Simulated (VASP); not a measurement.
## Li2YAl3: relaxation of cell and atoms with PBE

The system is Li2YAl3.

```
Li Y Al
1.0
     5.09004    0.00000    0.00000
    -2.54502    4.40810    0.00000
     0.00000    0.00000    5.77873
Li Y Al
2 1 3
Direct
  0.33333 0.66667 0.00000
  0.66667 0.33333 0.00000
  0.00000 0.00000 0.50000
  0.33333 0.66667 0.50000
  0.66667 0.33333 0.50000
  0.00000 0.00000 0.00000
```

The cell was generated, and may not be a known phase.

```yaml
Program: VASP 6.6.1
Task: relaxation of cell and atoms
Functional: PBE
Potentials_or_basis: VASP PAW PBE potentials, release 64 (Li_sv, Y_sv, Al)
Cutoff: 600 eV
k_mesh: 12 × 12 × 8
Occupations: gaussian, width 0.1 eV
Spin: no spin polarisation
Dipole_correction: no
Further_INCAR_settings: ALGO = Fast; EDIFF = 1e-06; IBRION = 2; EDIFFG = -0.01; NSW = 100; ISIF = 3
```

```yaml
Relaxed_volume: 21.69 Å³/atom
Relaxed_cell: a = 5.110 Å, b = 5.110 Å, c = 5.754 Å, α = 90.00°, β = 90.00°, γ = 120.00°
Space_group_after_relaxing_to_0.1_Å: P6/mmm (No. 191)
Energy_gained_by_relaxing: 0.3 meV/atom
Ionic_steps: 6
Pressure_after_relaxing: 0.0 GPa
Band_gap_on_the_k_mesh: zero (bands 13 and 14 overlap by 0.84 eV)
```

Step by step:
| step | energy change (eV) | largest force (eV/Å) | pressure (GPa) | volume (Å³) |
| --- | --- | --- | --- | --- |
| 1 | 0.0000 | 0.0000 | 0.17 | 129.66 |
| 2 | -0.0018 | 0.0000 | 0.00 | 130.09 |
| 3 | -0.0020 | 0.0000 | -0.04 | 130.25 |
| 4 | -0.0021 | 0.0000 | -0.06 | 130.30 |
| 5 | -0.0021 | 0.0000 | -0.06 | 130.28 |
| 6 | -0.0021 | 0.0000 | -0.02 | 130.14 |

Final structure:
```yaml
crystal:
  lattice:
    - [5.11030, 0.00000, 0.00000]
    - [-2.55515, 4.42565, 0.00000]
    - [0.00000, 0.00000, 5.75422]
  atoms:
    - { symbol: Li, position: [0.33333, 0.66667, 0.00000] }
    - { symbol: Li, position: [0.66667, 0.33333, 0.00000] }
    - { symbol: Y, position: [0.00000, 0.00000, 0.50000] }
    - { symbol: Al, position: [0.33333, 0.66667, 0.50000] }
    - { symbol: Al, position: [0.66667, 0.33333, 0.50000] }
    - { symbol: Al, position: [0.00000, 0.00000, 0.00000] }
```

Levels at points of the mesh, in eV from the Fermi level:
```
           k point  band 9  band 10  band 11  band 12  band 13  band 14  band 15  band 16  band 17
(0.00, 0.00, 0.00)   -2.38    -2.24    -2.24    -0.84     0.39     0.39     1.56     1.56     2.52
(0.50, 0.00, 0.00)   -4.09    -1.86    -1.69    -0.51    -0.46    -0.36     0.82     1.03     1.05
(0.00, 0.00, 0.50)   -2.12    -2.12    -0.90    -0.84    -0.07    -0.07     0.29     1.96     1.96
(0.50, 0.00, 0.50)   -4.37    -3.02    -1.33    -1.26    -1.06     0.02     0.52     0.87     2.80
```

Wall time 15 min on 1 thread of Intel(R) Xeon(R) 6975P-C (Granite Rapids) (shared host), peak memory 0.52 GiB.

Caveat: the cutoff is under 1.25 times the usual one of these potentials, so pressure, stress and relaxed cells hold a basis-set (Pulay) error.
